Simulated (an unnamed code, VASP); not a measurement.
## Fe: VASP beside the unnamed code

The input INCAR:

```
SYSTEM = Fe
PREC = Accurate
ENCUT = 600
EDIFF = 1E-6
ISMEAR = -1
SIGMA = 0.15
LREAL = .FALSE.
LASPH = .TRUE.
NELM = 200
ALGO = Normal
ISIF = 2
LWAVE = .FALSE.
LCHARG = .TRUE.
ISPIN = 2
MAGMOM = 4 4
LORBIT = 11
LMAXMIX = 4
GGA = PE
LELF = .TRUE.
LVHAR = .TRUE.
NBANDS = 19
GGA_COMPAT = .FALSE.
```

Contents of KPOINTS:

```
regular mesh
0
G
  3 3 3
  0 0 0
```

POSCAR

```
Fe
1.0
    2.7287460000     -0.0928720000      0.0480120000
   -0.0928720000      2.7788370000      0.0331530000
    0.0480120000      0.0331530000      2.8574760000
Fe
2
Direct
    0.0835850000      0.3200270000      0.4828480000
    0.5378650000      0.7312640000      0.8994630000
```

Input for the unnamed code:

```yaml
crystal:
  lattice:
  - [2.728746, -0.092872, 0.048012]
  - [-0.092872, 2.778837, 0.033153]
  - [0.048012, 0.033153, 2.857476]
  atoms:
  - symbol: Fe
    position: [0.083585, 0.320027, 0.482848]
    spin: 4.0
  - symbol: Fe
    position: [0.537865, 0.731264, 0.899463]
    spin: 4.0
kpoints:
  mp_grid:
    grid: [3, 3, 3]
    shift: [0, 0, 0]
hamiltonian:
  xc: pbe
  dispersion: none
  pseudopotentials: {kind: paw}
magnetization: {spin_polarized: true}
scf:
  occupations: {method: fermi_dirac, width: 0.15}
  lower_state_search: 'off'
  convergence: {dr2_threshold: 2e-10 eV}
output: {forces: true, stress: true}
```

Alike in both runs: task single point; functional PBE; k mesh 3 × 3 × 3; occupations fermi-dirac, width 0.15 eV; collinear spin.

```csv
,VASP,unnamed code
version,VASP 6.6.1,unnamed-code development build
potentials or method,"VASP PAW PBE potentials, release 64 (Fe)",plane waves with PAW files of the unnamed code's default generated set
plane-wave cutoff (eV),600,420
```

```tsv
	VASP	unnamed code	unnamed code less VASP
pressure (GPa)	17.5	17.9	+0.37
traceless stress, the component that is largest in VASP (GPa)	14.57	15.38	+0.819
rms of the force components (eV/Å)	1.933	1.990	+0.0561
net moment per atom (μB)	1.75	1.72	-0.026
size of the moment on the site where the two differ most (μB)	1.73	1.67	-0.053
```

Site moments also hang on the region over which each program counts them. Atom by atom the forces differ by 0.057 eV/Å (rms over components). The unnamed code's warnings: cutoff auto derived.

The k mesh is coarse, so the values compare programs but aren't converged.
